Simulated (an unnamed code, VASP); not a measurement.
# InAg2 in VASP and in the unnamed code

The input INCAR:

```
ALGO = Fast
EDIFF = 1E-7
EDIFFG = -0.025
ENCUT = 600
GGA = PE
IBRION = 2
ISIF = 3
ISMEAR = 0
LASPH = True
LCHARG = False
LREAL = False
LWAVE = False
NELM = 80
NSW = 80
PREC = Accurate
SIGMA = 0.2
```

Contents of KPOINTS:

```
k-points
0
Gamma
  8 4 4
```

The input POSCAR:

```
InAg2
1.0
    3.0417895053      0.0188436976      0.0543721448
    0.0326382416      5.3652909274     -0.0343692188
    0.1244186864     -0.0454065160      7.1263497464
In Ag
2 4
Direct
    0.4667784213      0.5038606915      0.9901927577
    1.0008503814      0.0021583758      0.0054478640
    0.0184568042      0.3393004928      0.3353937047
    0.4872201513      0.8346974206      0.3423755195
    0.5153538495      0.1594880996      0.6643819044
    1.0113403923      0.6604949196      0.6622082497
```

Input for the unnamed code:

```yaml
crystal:
  lattice:
    - [3.0417895053, 0.0188436976, 0.0543721448]
    - [0.0326382416, 5.3652909274, -0.0343692188]
    - [0.1244186864, -0.045406516, 7.1263497464]
  atoms:
    - { symbol: In, position: [0.4667784213, 0.5038606915, 0.9901927577] }
    - { symbol: In, position: [1.0008503814, 0.0021583758, 0.005447864] }
    - { symbol: Ag, position: [0.0184568042, 0.3393004928, 0.3353937047] }
    - { symbol: Ag, position: [0.4872201513, 0.8346974206, 0.3423755195] }
    - { symbol: Ag, position: [0.5153538495, 0.1594880996, 0.6643819044] }
    - { symbol: Ag, position: [1.0113403923, 0.6604949196, 0.6622082497] }
basis:
  ecutwfc: 420
kpoints:
  mp_grid: { grid: [8, 4, 4] }
hamiltonian:
  xc: pbe
scf:
  occupations: { method: gaussian, width: 0.2 }
  lower_state_search: "off"
output:
  forces: true
  stress: true
  eigenvalues: true
relax:
  adjacent_minimum: "off"
  f_tol: 0.025
  max_steps: 60
  cell: { stress_tol: 0.25 }
```

Change from the starting cell: cell x2, atoms moved at random (sigma 0.05 Å) and cell strained at random (1.5 %), then relaxed without symmetry.

Alike in both runs: task relaxation of cell and atoms; functional PBE; k mesh 8 × 4 × 4; occupations gaussian, width 0.2 eV; no spin polarisation.

|  | VASP | unnamed code |
| --- | --- | --- |
| version | VASP 6.6.1 | unnamed code |
| potentials or method | VASP PAW PBE potentials, release 64 (In_d, Ag) | scalar-relativistic, plane waves, PAW |
| plane-wave cutoff (eV) | 600 | 420 |
| valence electrons in the cell | 70 | 102 |

```tsv
	VASP	unnamed code	unnamed code less VASP
gap on the k mesh at the Fermi level, each at its own relaxed structure (eV)	none	none	-
relaxed volume (Å³/atom)	20.16	20.15	-0.015
relaxed length of the cell vector where the two differ most in proportion (Å)	5.309	5.298	-0.0108
```

A gap of «none» marks a metal or a gap that the smearing closes. VASP's potentials hold 70 valence electrons a cell and the unnamed code's 102, so a difference there can come from the potentials and not from the codes.

Run times:

- unnamed code: 7.3 min of wall time on 1 thread of an Intel Xeon at 2.5 GHz (Skylake/Cascade Lake), started by `dft run input.yaml --threads 1 --pin off --max-ram 2560MiB --backend cpu --events-out ev --progress --plain --runs-dir out`.

Each time is that of a single run on a host shared with other jobs, which can slow it. The unnamed code's time covers its whole relaxation, of 5 steps. The unnamed code was a development build.
